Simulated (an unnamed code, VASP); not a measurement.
# SrCl2: VASP beside the unnamed code

```
Sr Cl
1.0
     4.18711    0.00000    0.00000
    -2.09356    3.62615    0.00000
     0.00000    0.00000   31.15339
Sr Cl
1 2
Direct
  0.33333 0.66667 0.28889
  0.66667 0.33333 0.34198
  0.66667 0.33333 0.23580
```

Alike in both runs: task single point; functional PBE; k mesh 12 × 12 × 1; no spin polarisation.

|  | VASP | unnamed code |
| --- | --- | --- |
| version | VASP 6.6.1 | unnamed code |
| potentials or method | VASP PAW PBE potentials, release 64 (Sr_sv, Cl) | plane waves, PAW |
| plane-wave cutoff (eV) | 520 | 420 |
| occupations | gaussian, width 0.01 eV | fixed |
| valence electrons in the cell | 24 | 24 |

The unnamed code gave:

```
gap on the k mesh at the Fermi level (eV) : 5.03
rms of the force components (eV/Å)        : 0.020
```

What did VASP give for the same quantities?

gap on the k mesh at the Fermi level (eV): 5.02; rms of the force components (eV/Å): 0.030.

Atom by atom the forces differ by 0.010 eV/Å (rms over components).

Cost of the runs:

- unnamed code: 13 s of wall time on 2 threads of an Arm Neoverse V1, started by `dft run input.yaml --threads 2 --pin off --max-ram 2764MiB --backend cpu --events-out ev --progress --plain --runs-dir out`.

Each time is that of a single run on a host shared with other jobs, which can slow it. A run may also have computed things that aren't shown. The unnamed code was a development build.
